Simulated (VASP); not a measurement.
# Re (P6_3/mmc) in VASP: elastic constants with LDA

Aim: the elastic constants of Re with LDA.

Everything below comes from runs of VASP 6.6.1. Logs are shortened: lines on timing, memory, paths and dates and some standing lists are left out, and cuts for length are marked.

## 1. The cell of the first run

Symmetry: P6_3/mmc, No. 194, hexagonal system. The conventional cell has a = 2.734 Å, b = 2.734 Å, c = 4.408 Å, α = 90.00°, β = 90.00°, γ = 120.00°. Re (site symmetry -6m2) has 12 Re at 2.71 to 2.73 Å within 3.6 Å.

## 2. Elastic constants, LDA

Input file INCAR:

```
  PREC = Accurate
  ENCUT = 600
  EDIFF = 1E-8
  ISMEAR = -1
  SIGMA = 0.08
  LREAL = False
  LASPH = True
  NELM = 120
  ALGO = Normal
  ISIF = 3
  LWAVE = False
  LCHARG = True
  GGA = CA
  IBRION = 6
  NFREE = 2
  POTIM = 0.015
  NSW = 1
  GGA_COMPAT = False
```

Input file KPOINTS:

```
regular mesh
0
Gamma
  20 20 12
```

Input file POSCAR:

```
Re
1.0
    2.7338061878      0.0000000000      0.0000000000
   -1.3669030939      2.3675456076      0.0000000000
    0.0000000000      0.0000000000      4.4080131281
Re
2
Direct
    0.3333333333      0.6666666667      0.2500000000
    0.6666666667      0.3333333333      0.7500000000
```

Potentials or basis: VASP PAW LDA potentials, release 64 (Re).

Started as:

```sh
$ cat potpaw_LDA.64/Re/POTCAR > POTCAR
$ mpirun -np 1 vasp_std > vasp.out
```

OUTCAR:

```text
PREC = Accurate
   ENCUT = 600
   EDIFF = 1E-8
   ISMEAR = -1
   LREAL = False
   LASPH = True
   NELM = 120
   ISIF = 3
   GGA = CA
   IBRION = 6
   NFREE = 2
   POTIM = 0.015
   NSW = 1

 ion  position               nearest neighbor table
   1  0.333  0.667  0.250-   2 2.71   2 2.71   2 2.71   2 2.71   2 2.71   2 2.71
   2  0.667  0.333  0.750-   1 2.71   1 2.71   1 2.71   1 2.71   1 2.71   1 2.71

  LATTYP: Found a hexagonal cell.
 ALAT       =     2.7338061878
 C/A-ratio  =     1.6124087903

  Lattice vectors:

 A1 = (   2.7338061878,   0.0000000000,   0.0000000000)
 A2 = (  -1.3669030939,   2.3675456076,   0.0000000000)
 A3 = (   0.0000000000,   0.0000000000,   4.4080131281)

Analysis of symmetry for initial positions (statically):
=====================================================================
 Subroutine PRICEL returns:
 Original cell was already a primitive cell.

 Routine SETGRP: Setting up the symmetry group for a
 hexagonal supercell.

 Subroutine GETGRP returns: Found 24 space group operations
 (whereof 12 operations were pure point group operations)
 out of a pool of 24 trial point group operations.

The static configuration has the point symmetry D_3d.
 The point group associated with its full space group is D_6h.

Analysis of symmetry for dynamics (positions and initial velocities):
=====================================================================
 Subroutine PRICEL returns:
 Original cell was already a primitive cell.

 Routine SETGRP: Setting up the symmetry group for a
 hexagonal supercell.

 Subroutine GETGRP returns: Found 24 space group operations
 (whereof 12 operations were pure point group operations)
 out of a pool of 24 trial point group operations.

The dynamic configuration has the point symmetry D_3d.
 The point group associated with its full space group is D_6h.

 Subroutine INISYM returns: Found 24 space group operations
 (whereof 12 operations are pure point group operations),
 and found     1 'primitive' translations

----------------------------------------------------------------------------------------

                                     Primitive cell

  volume of cell :      28.5305

  direct lattice vectors                    reciprocal lattice vectors
     2.733806188  0.000000000  0.000000000     0.365790378  0.211189173  0.000000000
    -1.366903094  2.367545608  0.000000000     0.000000000  0.422378347  0.000000000
     0.000000000  0.000000000  4.408013128     0.000000000  0.000000000  0.226859578

  length of vectors
     2.733806188  2.733806188  4.408013128     0.422378347  0.422378347  0.226859578

  position of ions in fractional coordinates (direct lattice)
     0.333333333  0.666666667  0.250000000
     0.666666667  0.333333333  0.750000000

  ion indices of the primitive-cell ions
   primitive index   ion index
                 1           1
                 2           2

----------------------------------------------------------------------------------------

 KPOINTS: regular mesh

Automatic generation of k-mesh.
 Grid dimensions read from file:
 generate k-points for:   20   20   12

 Generating k-lattice:

  Cartesian coordinates                     Fractional coordinates (reciprocal lattice)
     0.018289519  0.010559459  0.000000000     0.050000000  0.000000000  0.000000000
     0.000000000  0.021118917  0.000000000     0.000000000  0.050000000  0.000000000
     0.000000000  0.000000000  0.018904965     0.000000000  0.000000000  0.083333333

  Length of vectors
     0.021118917  0.021118917  0.018904965

  Shift w.r.t. Gamma in fractional coordinates (k-lattice)
     0.000000000  0.000000000  0.000000000

 Subroutine IBZKPT returns following result:
 ===========================================

 Found    308 irreducible k-points:
[... 60 lines left out ...]
   EFERMI =   0.00;   METHOD = LEGACY
   ISMEAR =    -1;   SIGMA  =   0.08  broadening in eV -4-tet -1-fermi 0-gaus
   EFERMI_NEDOS =   21; number of points for ismear=-14 and -15
   IALGO  =     38    algorithm
   IMIX   =      4    mixing-type and parameters
     AMIX     =   0.40;   BMIX     =  1.00
     AMIX_MAG =   1.60;   BMIX_MAG =  1.00
  volume/ion in A,a.u.               =      14.27        96.27
  Fermi-wavevector in a.u.,A,eV,Ry     =   1.291262  2.440132 22.685793  1.667359
  Thomas-Fermi vector in A             =   2.423043
   LORBIT       =      0    0 simple, 1 ext, 2 COOP (PROOUT), +10 PAW based schemes
   GGA     = CA    functional components
   LHFCALC =     F    Hartree Fock is set to
   AEXX    =    0.0000 exact exchange contribution
   IVDW    =     0    specifies the selected vdW correction
   LEPSILON=     F    determine dielectric tensor
   LRPA    =     F    only Hartree local field effects (RPA)
 finite differences with symmetry
 non-spin polarized calculation
  energy-cutoff  :      600.00
  volume of cell :       28.53
 maximum number of plane-waves:       978
 NGX is ok and might be reduce to    24

--------------------------------------- Ionic step        1  -------------------------------------------

 number of electron      14.0000000 magnetization

 Free energy of the ion-electron system (eV)
  ---------------------------------------------------
  ext. energy  EPLUGINS =         0.00000000
  ---------------------------------------------------
  free energy    TOTEN  =       -27.54491893 eV

  energy without entropy =      -27.51191028  energy(sigma->0) =      -27.52841461

------------------------ aborting loop because EDIFF is reached ----------------------------------------

  FORCE on cell =-STRESS in cart. coord.  units (eV):
  Direction    XX          YY          ZZ          XY          YZ          ZX
  --------------------------------------------------------------------------------------
  -------------------------------------------------------------------------------------
  Total        0.6702863      0.6702863      0.6359060      0.0000000      0.0000000     -0.0000000
  in kB       37.6410696     37.6410696     35.7103863      0.0000000      0.0000000     -0.0000000
  external PRESSURE =      36.9975085 kB  Pullay stress =       0.0000000 kB
[... 89 lines left out ...]
  FREE ENERGIE OF THE ION-ELECTRON SYSTEM (eV)
  ---------------------------------------------------
  free  energy   TOTEN  =       -27.5198340038 eV

  energy  without entropy=      -27.4879077652  energy(sigma->0) =      -27.50387088

[... ionic steps 4 to 14 ...]

--------------------------------------- Ionic step       15  -------------------------------------------

 number of electron      14.0000000 magnetization

------------------------ aborting loop because EDIFF is reached ----------------------------------------
[... 67 lines left out ...]
--------------------------------------- Ionic step       17  -------------------------------------------

 number of electron      14.0000000 magnetization

 Free energy of the ion-electron system (eV)
  ---------------------------------------------------
  ext. energy  EPLUGINS =         0.00000000
  ---------------------------------------------------
  free energy    TOTEN  =       -27.54451673 eV

  energy without entropy =      -27.51171940  energy(sigma->0) =      -27.52811807

 E-fermi :   8.2424     XC(G=0): -14.0088

 val. band max:        8.2394697549   @ k =  -0.1500   0.5000   0.3333
 cond. band min:       8.2460529640   @ k =   0.1000   0.0000   0.0833
 fundamental gap:      0.0065832091
 Fermi energy:         8.2424381390

 k-point     1 :       0.0000    0.0000    0.0000
  band No.  band energies     occupation
      1      -1.7623      2.00000
      2       1.4051      2.00000
      3       6.5522      2.00000
      4       6.5522      2.00000
      5       6.5788      2.00000
      6       7.4342      1.99992
      7       7.4342      1.99992
      8       8.3950      0.25863
      9       8.3950      0.25863
     10       9.0788      0.00006
     11      11.7372      0.00000
[... 309 lines left out ...]
 k-point    24 :       0.2500    0.1000    0.0000
  band No.  band energies     occupation
      1       1.4496      2.00000
      2       3.0666      2.00000
      3       4.0114      2.00000
      4       4.9027      2.00000
      5       6.3304      2.00000
      6       6.5419      2.00000
      7       7.5680      1.99956
      8       9.1985      0.00001
      9      10.2121      0.00000
     10      11.1691      0.00000
     11      12.4563      0.00000

 [... further k-points ...]

------------------------ aborting loop because EDIFF is reached ----------------------------------------

  FORCE on cell =-STRESS in cart. coord.  units (eV):
  Direction    XX          YY          ZZ          XY          YZ          ZX
  --------------------------------------------------------------------------------------
  -------------------------------------------------------------------------------------
  Total        0.6746659      0.6746659      0.6475254      0.0000000      0.0000000      0.0000000
  in kB       37.8870171     37.8870171     36.3628935      0.0000000      0.0000000      0.0000000
  external PRESSURE =      37.3789759 kB  Pullay stress =       0.0000000 kB
[... 17 lines left out ...]
  FREE ENERGIE OF THE ION-ELECTRON SYSTEM (eV)
  ---------------------------------------------------
  free  energy   TOTEN  =       -27.5445167312 eV

  energy  without entropy=      -27.5117194019  energy(sigma->0) =      -27.52811807

 INTERNAL STRAIN TENSORS FROM STRAINED CELLS
 ============================================

 INTERNAL STRAIN TENSOR FOR ION    1 for displacements in x,y,z  (eV/Angst):
          X           Y           Z          XY          YZ          ZX
  --------------------------------------------------------------------------------
  x     0.00000    -0.00000    -0.00000    -3.70748     0.00000     0.00000
  y    -3.70289     3.69337     0.00000    -0.00008     0.00006    -0.00029
  z    -0.00000    -0.00000     0.00000     0.00000    -0.01002     0.00000

 INTERNAL STRAIN TENSORS FROM DISPLACED ATOMS
 ============================================

 INTERNAL STRAIN TENSOR FOR ION    1 for displacements in x,y,z  (eV/Angst):
          X           Y           Z          XY          YZ          ZX
  --------------------------------------------------------------------------------
  x    -0.00000     0.00000     0.00000    -3.69771     0.00000     0.00000
  y    -3.69771     3.69771     0.00000     0.00000     0.00000     0.00000
  z     0.00000     0.00000     0.00000     0.00000     0.00000     0.00000

 INTERNAL STRAIN TENSOR FOR ION    2 for displacements in x,y,z  (eV/Angst):
          X           Y           Z          XY          YZ          ZX
  --------------------------------------------------------------------------------
  x     0.00000     0.00000     0.00000     3.69771     0.00000     0.00000
  y     3.69771    -3.69771    -0.00000     0.00000     0.00000     0.00000
  z     0.00000    -0.00000     0.00000     0.00000    -0.00000     0.00000

 Eigenvectors and eigenvalues of the dynamical matrix
 ----------------------------------------------------

   1 f  =    3.608742 THz    22.674395 2PiTHz  120.374676 cm-1    14.924551 meV
             X         Y         Z           dx          dy          dz
     -0.000000  1.578364  1.102003     0.707107   -0.000003    0.000000
      1.366903  0.789182  3.306010    -0.707107    0.000003    0.000000
[... 21 lines left out ...]
   6 f  =    0.000000 THz     0.000000 2PiTHz    0.000001 cm-1     0.000000 meV
             X         Y         Z           dx          dy          dz
     -0.000000  1.578364  1.102003     0.345655   -0.612288    0.075004
      1.366903  0.789182  3.306010     0.345655   -0.612288    0.075004

--------------------------------------------------------------------------------------------------------

 ELASTIC MODULI CONTR FROM IONIC RELAXATION (kBar)
 Direction    XX          YY          ZZ          XY          YZ          ZX
 --------------------------------------------------------------------------------
 XX        -154.7712    154.7712      0.0000     -0.0000      0.0000      0.0000
 YY         154.7712   -154.7712     -0.0000      0.0000     -0.0000      0.0000
 ZZ           0.0000     -0.0000     -0.0000      0.0000     -0.0000      0.0000
 XY          -0.0000      0.0000      0.0000   -154.7712      0.0000      0.0000
 YZ           0.0000     -0.0000     -0.0000      0.0000     -0.0000      0.0000
 ZX           0.0000      0.0000      0.0000      0.0000      0.0000      0.0000
 --------------------------------------------------------------------------------

 TOTAL ELASTIC MODULI (kBar)
 Direction    XX          YY          ZZ          XY          YZ          ZX
 --------------------------------------------------------------------------------
 XX        6955.5585   3140.4734   2635.0759     -0.0000      0.0000      0.0000
 YY        3140.4734   6955.5585   2635.0759      0.0000     -0.0000      0.0000
 ZZ        2635.0759   2635.0759   7540.5606      0.0000     -0.0000      0.0000
 XY          -0.0000      0.0000      0.0000   1907.5426      0.0000      0.0000
 YZ           0.0000     -0.0000     -0.0000      0.0000   1800.4906      0.0000
 ZX           0.0000      0.0000      0.0000     -0.0000      0.0000   1800.4906
 --------------------------------------------------------------------------------
```

Wall time 86 min (1 thread of Oxide Virtual Turin-like, shared host); peak memory 0.91 GiB.

Results:

* Voigt bulk modulus: 429 GPa
* Highest phonon frequency at Γ: 120 cm⁻¹

Phonon frequencies in cm⁻¹ (negative: imaginary):
| q point | frequencies |
| --- | --- |
| (0.000, 0.000, 0.000) | 0 0 0 103 120 120 |

Elastic tensor in Voigt notation (GPa, in the Cartesian axes of the cell as first typed):
```
699 318 267   0   0   0
318 699 267   0   0   0
267 267 758   0   0   0
  0   0   0 180   0   0
  0   0   0   0 180   0
  0   0   0   0   0 191
```

Clamped-ion elastic tensor (GPa):
```
715 302 267   0   0   0
302 715 267   0   0   0
267 267 758   0   0   0
  0   0   0 180   0   0
  0   0   0   0 180   0
  0   0   0   0   0 206
```

Pressure term: the cell is under a pressure of 3.7 GPa, the mean of the first three numbers on the first "in kB" line of OUTCAR. By the convention of its IBRION = 6 tables, VASP leaves the pressure out of the nine constants of the upper-left block (C11, C12, …, C33). The slopes of stress against strain, which give the moduli and decide stability, include it. So 3.7 GPa was added to those nine, and the others, such as C44, are unchanged. That makes C11 699 GPa in place of 696, and the Voigt bulk modulus 429 GPa in place of 425. The table in the OUTCAR excerpt is as VASP printed it.

Caveat: the cell is under stress, which shifts elastic constants; spin-orbit coupling is left out, which moves the levels of the heavy elements.
